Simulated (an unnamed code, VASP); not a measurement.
# Two plane-wave programs on Sr

```
Sr
1.0
     4.21381    0.00000    0.00000
    -2.10691    3.64927    0.00000
     0.00000    0.00000    6.90489
Sr
2
Direct
  0.33333 0.66667 0.25000
  0.66667 0.33333 0.75000
```

Alike in both runs: task single point; functional PBE; k mesh 10 × 10 × 5; occupations fermi-dirac, width 0.1 eV; no spin polarisation.

|  | VASP | unnamed code |
| --- | --- | --- |
| version | VASP 6.6.1 | unnamed code |
| potentials or method | VASP PAW PBE potentials, release 64 (Sr_sv) | plane waves (420 eV) with PAW, scalar-relativistic |
| plane-wave cutoff (eV) | 520 | 420 |
| valence electrons in the cell | 20 | 20 |

|  | VASP | unnamed code | unnamed code less VASP |
| --- | --- | --- | --- |
| pressure (GPa) | 0.5 | 0.5 | -0.01 |

Cost of the runs:

|  | VASP | unnamed code |
| --- | --- | --- |
| wall time | not given | 6 s |
| run on | 1 core | 1 thread |
| processor | AMD EPYC 9R45 (Zen 5) | Intel Xeon Platinum 8259CL (Skylake/Cascade Lake) |
| launch command | `mpirun -np 1 vasp_std > vasp.out` | `dft run input.yaml --threads 1 --pin off --max-ram 3584MiB --backend cpu --events-out ev --progress --plain --runs-dir out` |

Each run was timed once on a host shared with other jobs, which can slow it. A time includes anything else that the run computed. The unnamed code was a development build.
